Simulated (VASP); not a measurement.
# Al (P-1) in VASP: single point with PBEsol

Aim: the single point of Al with PBEsol.

Program: VASP 6.6.1. These are calculated values, not measurements. Logs are shortened: lines on timing, memory, paths and dates and some standing lists are left out, and cuts for length are marked.

## (1) The cell of the first run

The typed cell holds 1 atom: a = 2.958 Å, b = 2.962 Å, c = 2.750 Å, α = 58.84°, β = 59.13°, γ = 56.87°.

## (2) Single point, PBEsol, non-collinear spin, zero start, spin-orbit coupling

The input, INCAR:

```
PREC     = Accurate       # precision mode
ENCUT    = 520            # plane-wave cutoff, eV
EDIFF    = 1E-6           # SCF threshold, eV
ISMEAR   = -1             # smearing method
SIGMA    = 0.025          # smearing width, eV
LREAL    = F              # projectors in reciprocal space
LASPH    = T              # aspherical terms in the spheres
NELM     = 150            # most SCF steps
ALGO     = Normal         # electronic algorithm
ISIF     = 2              # what is computed and relaxed
LWAVE    = F              # write WAVECAR
LCHARG   = F              # write CHGCAR
MAGMOM   = 0 0 0          # initial moments
LORBIT   = 11             # projections on sites
LSORBIT  = T              # spin-orbit coupling
GGA_COMPAT= F            
LORBMOM  = T            
GGA      = PS             # functional
NBANDS   = 14             # bands
```

The input, KPOINTS:

```
regular mesh
0
Gamma
  9 9 9
```

The input, POSCAR:

```
Al
1.0
    0.0255137206      2.0149342604      2.1654745437
    2.0237219286      0.0266245130      2.1633035255
    1.9490623560      1.9379367193      0.1015921803
Al
1
Direct
    0.0000000000      0.0000000000      0.0000000000
```

Potentials or basis: VASP PAW PBE potentials, release 64 (Al).

Command:

```bash
cat potpaw_PBE.64/Al/POTCAR > POTCAR
mpirun -np 1 vasp_ncl > vasp.out
```

OUTCAR:

```text
PREC = Accurate
   ENCUT = 520
   EDIFF = 1E-6
   ISMEAR = -1
   LREAL = F
   LASPH = T
   NELM = 150
   ISIF = 2
   LORBIT = 11
   LSORBIT = T
   GGA = PS

 ion  position               nearest neighbor table
   1  0.000  0.000  0.000-

  LATTYP: Found a triclinic cell.
 ALAT       =     4.8902195769
 B/A-ratio  =     0.5764369801
 C/A-ratio  =     0.5624310974
 COS(alpha) =     0.0053131178
 COS(beta)  =     0.2551218751
 COS(gamma) =     0.8666952265

  Lattice vectors:

 A1 = (  -3.9217568434,   2.0653072885,   2.0660533816)
 A2 = (  -1.9982082080,   1.9883097474,   0.0021710182)
 A3 = (  -1.9490623560,  -1.9379367193,  -0.1015921803)

Analysis of symmetry for initial positions (statically):
=====================================================================
 Subroutine PRICEL returns:
 Original cell was already a primitive cell.

 Routine SETGRP: Setting up the symmetry group for a
 triclinic supercell.

 Subroutine GETGRP returns: Found  2 space group operations
 (whereof  2 operations were pure point group operations)
 out of a pool of  2 trial point group operations.

The static configuration has the point symmetry S_2 .

Analysis of symmetry for dynamics (positions and initial velocities):
=====================================================================
 Subroutine PRICEL returns:
 Original cell was already a primitive cell.

 Routine SETGRP: Setting up the symmetry group for a
 triclinic supercell.

 Subroutine GETGRP returns: Found  2 space group operations
 (whereof  2 operations were pure point group operations)
 out of a pool of  2 trial point group operations.

The dynamic configuration has the point symmetry S_2 .

Analysis of structural, dynamic, and magnetic symmetry:
=====================================================================
 Subroutine PRICEL returns:
 Original cell was already a primitive cell.

 Routine SETGRP: Setting up the symmetry group for a
 triclinic supercell.

 Subroutine GETGRP returns: Found  2 space group operations
 (whereof  2 operations were pure point group operations)
 out of a pool of  2 trial point group operations.

The overall configuration has the point symmetry S_2 .

 Subroutine INISYM returns: Found  2 space group operations
 (whereof  2 operations are pure point group operations),
 and found     1 'primitive' translations

----------------------------------------------------------------------------------------

                                     Primitive cell

  volume of cell :      16.3549

  direct lattice vectors                    reciprocal lattice vectors
     0.025513721  2.014934260  2.165474544    -0.256169936  0.245236145  0.236623025
     2.023721929  0.026624513  2.163303525     0.244076368 -0.257907176  0.237102168
     1.949062356  1.937936719  0.101592180     0.262994742  0.264576205 -0.249281912

  length of vectors
     2.958021471  2.962438430  2.750411563     0.426326470  0.426974030  0.448673906

  position of ions in fractional coordinates (direct lattice)
     0.000000000  0.000000000  0.000000000

  ion indices of the primitive-cell ions
   primitive index   ion index
                 1           1

----------------------------------------------------------------------------------------

 KPOINTS: regular mesh

Automatic generation of k-mesh.
 Grid dimensions read from file:
 generate k-points for:    9    9    9

 Generating k-lattice:

  Cartesian coordinates                     Fractional coordinates (reciprocal lattice)
    -0.028463326  0.027248461  0.026291447     0.111111111  0.000000000 -0.000000000
     0.027119596 -0.028656353  0.026344685     0.000000000  0.111111111 -0.000000000
     0.029221638  0.029397356 -0.027697990    -0.000000000  0.000000000  0.111111111

  Length of vectors
     0.047369608  0.047441559  0.049852656
[... 58 lines left out ...]
   IBRION =     -1    ionic relax: 0-MD 1-quasi-New 2-CG
   NFREE  =      0    steps in history (QN), initial steepest desc. (CG)
   ISIF   =      2    stress and relaxation
   ISYM   =      2    0-nonsym 1-usesym 2-fastsym
   POTIM  = 0.5000    time-step for ionic-motion
   TEBEG  =    0.0;   TEEND  =   0.0 temperature during run
   PSTRESS=    0.0 pullay stress
   NELECT =       3.0000    total number of electrons
   NUPDOWN=      -1.0000    fix difference up-down
   EMIN   =  10.00;   EMAX   =-10.00  energy-range for DOS
   EFERMI =   0.00;   METHOD = LEGACY
   ISMEAR =    -1;   SIGMA  =   0.03  broadening in eV -4-tet -1-fermi 0-gaus
   EFERMI_NEDOS =   21; number of points for ismear=-14 and -15
   IALGO  =     38    algorithm
   IMIX   =      4    mixing-type and parameters
     AMIX     =   0.40;   BMIX     =  1.00
     AMIX_MAG =   1.60;   BMIX_MAG =  1.00
  volume/ion in A,a.u.               =      16.35       110.37
  Fermi-wavevector in a.u.,A,eV,Ry     =   0.930177  1.757780 11.772165  0.865230
  Thomas-Fermi vector in A             =   2.056538
   LORBIT       =     11    0 simple, 1 ext, 2 COOP (PROOUT), +10 PAW based schemes
   GGA     = PS    functional components
   LHFCALC =     F    Hartree Fock is set to
   AEXX    =    0.0000 exact exchange contribution
   IVDW    =     0    specifies the selected vdW correction
   LEPSILON=     F    determine dielectric tensor
   LRPA    =     F    only Hartree local field effects (RPA)
  energy-cutoff  :      520.00
  volume of cell :       16.35
 maximum number of plane-waves:       898
 NGX is ok and might be reduce to    24

 number of electron       3.0000000 magnetization       0.0000000      0.0000000      0.0000000

 number of electron       3.0000000 magnetization       0.0000024      0.0000001     -0.0000003

 number of electron       3.0000000 magnetization      -0.0000012     -0.0000001      0.0000001

 Free energy of the ion-electron system (eV)
  ---------------------------------------------------
  ext. energy  EPLUGINS =         0.00000000
  ---------------------------------------------------
  free energy    TOTEN  =        -4.06889428 eV

  energy without entropy =       -4.06819258  energy(sigma->0) =       -4.06854343

 E-fermi :   8.0511     XC(G=0): -10.2870

 val. band max:        8.0358795312   @ k =   0.3333   0.3333   0.3333
 cond. band min:       8.0538757132   @ k =   0.3333  -0.2222   0.1111
 fundamental gap:      0.0179961820
 Fermi energy:         8.0511380621

 k-point     1 :       0.0000    0.0000    0.0000
  band No.  band energies     occupation
      1      -3.1515      1.00000
      2      -3.1515      1.00000
      3      19.5912      0.00000
      4      19.5912      0.00000
      5      20.5677      0.00000
      6      20.5677      0.00000
      7      21.3162      0.00000
      8      21.3162      0.00000
      9      21.7578      0.00000
     10      21.7578      0.00000
     11      22.0026      0.00000
     12      22.0026      0.00000
     13      22.8866      0.00000
     14      22.8866      0.00000
[... 377 lines left out ...]
      1      -0.1856      1.00000
      2      -0.1856      1.00000
      3       8.3801      0.00000
      4       8.3801      0.00000
      5      17.9680      0.00000
      6      17.9680      0.00000
      7      19.6189      0.00000
      8      19.6189      0.00000
      9      20.2669      0.00000
     10      20.2669      0.00000
     11      22.7943      0.00000
     12      22.7943      0.00000
     13      23.1776      0.00000
     14      23.1776      0.00000

 [... further k-points ...]

------------------------ aborting loop because EDIFF is reached ----------------------------------------

  FORCE on cell =-STRESS in cart. coord.  units (eV):
  Direction    XX          YY          ZZ          XY          YZ          ZX
  --------------------------------------------------------------------------------------
  -------------------------------------------------------------------------------------
  Total        0.0050213      0.0039018      0.0081046      0.0005069      0.0001977     -0.0004107
  in kB        0.4919057      0.3822316      0.7939477      0.0496581      0.0193687     -0.0402380
  external PRESSURE =       0.5560283 kB  Pullay stress =       0.0000000 kB

 VOLUME and BASIS-vectors are now :
 -----------------------------------------------------------------------------
  energy-cutoff  :      520.00
  volume of cell :       16.35
      direct lattice vectors                 reciprocal lattice vectors
     0.025513721  2.014934260  2.165474544    -0.256169936  0.245236145  0.236623025
     2.023721929  0.026624513  2.163303525     0.244076368 -0.257907176  0.237102168
     1.949062356  1.937936719  0.101592180     0.262994742  0.264576205 -0.249281912

 POSITION                                       TOTAL-FORCE (eV/Angst)
 -----------------------------------------------------------------------------------
      0.00000      0.00000      0.00000        -0.000000     -0.000000     -0.000000
 -----------------------------------------------------------------------------------
    total drift:                               -0.000000      0.000000      0.000000

  FREE ENERGIE OF THE ION-ELECTRON SYSTEM (eV)
  ---------------------------------------------------
  free  energy   TOTEN  =        -4.0688942835 eV

  energy  without entropy=       -4.0681925847  energy(sigma->0) =       -4.06854343

 orbital moment (x)

 # of ion     p       tot
 --------------------------------
  1         0.000   0.000
 --------------------------------
            0.000   0.000

 orbital moment (y)

 # of ion     p       tot
 --------------------------------
  1        -0.000  -0.000
 --------------------------------
           -0.000  -0.000

 orbital moment (z)

 # of ion     p       tot
 --------------------------------
  1        -0.000  -0.000
 --------------------------------
           -0.000  -0.000

 Spin-Orbit-Coupling matrix elements

 Ion:    1  E_soc:     -0.0001087
 l=   1
     0.0000000    -0.0000183    -0.0000177
    -0.0000183     0.0000000    -0.0000183
    -0.0000177    -0.0000183     0.0000000
 l=   2
     0.0000000     0.0000000     0.0000000     0.0000000     0.0000000
     0.0000000     0.0000000     0.0000000     0.0000000     0.0000000
     0.0000000     0.0000000     0.0000000     0.0000000     0.0000000
     0.0000000     0.0000000     0.0000000     0.0000000     0.0000000
     0.0000000     0.0000000     0.0000000     0.0000000     0.0000000
 l=   3
     0.0000000     0.0000000     0.0000000     0.0000000     0.0000000     0.0000000     0.0000000
     0.0000000     0.0000000     0.0000000     0.0000000     0.0000000     0.0000000     0.0000000
     0.0000000     0.0000000     0.0000000     0.0000000     0.0000000     0.0000000     0.0000000
     0.0000000     0.0000000     0.0000000     0.0000000     0.0000000     0.0000000     0.0000000
     0.0000000     0.0000000     0.0000000     0.0000000     0.0000000     0.0000000     0.0000000
     0.0000000     0.0000000     0.0000000     0.0000000     0.0000000     0.0000000     0.0000000
     0.0000000     0.0000000     0.0000000     0.0000000     0.0000000     0.0000000     0.0000000

 total charge

# of ion       s       p       d       tot
------------------------------------------
    1        0.432   0.344   0.000   0.776

 magnetization (x)

# of ion       s       p       d       tot
------------------------------------------
    1        0.000   0.000   0.000   0.000

 magnetization (y)

# of ion       s       p       d       tot
------------------------------------------
    1       -0.000  -0.000   0.000  -0.000

 magnetization (z)

# of ion       s       p       d       tot
------------------------------------------
    1        0.000   0.000   0.000   0.000
```

Run time: 1.8 min. Hardware: 1 thread of Intel Xeon Platinum 8259CL at 2.50GHz (Skylake/Cascade Lake), shared host; peak memory 0.25 GiB.

What came out:

```yaml
Free_energy: -4.0689 eV
Pressure: 0.1 GPa
Net_moment: 0.00 μB per cell
Valence_electrons_inside_the_program's_atomic_spheres: Al 0.78
```

Moments on the atoms (μB; x, y, z):
```
Al  0.00 0.00 0.00
```

Caveat: the PAW data sets were made with another functional, which shifts forces and pressure a little.
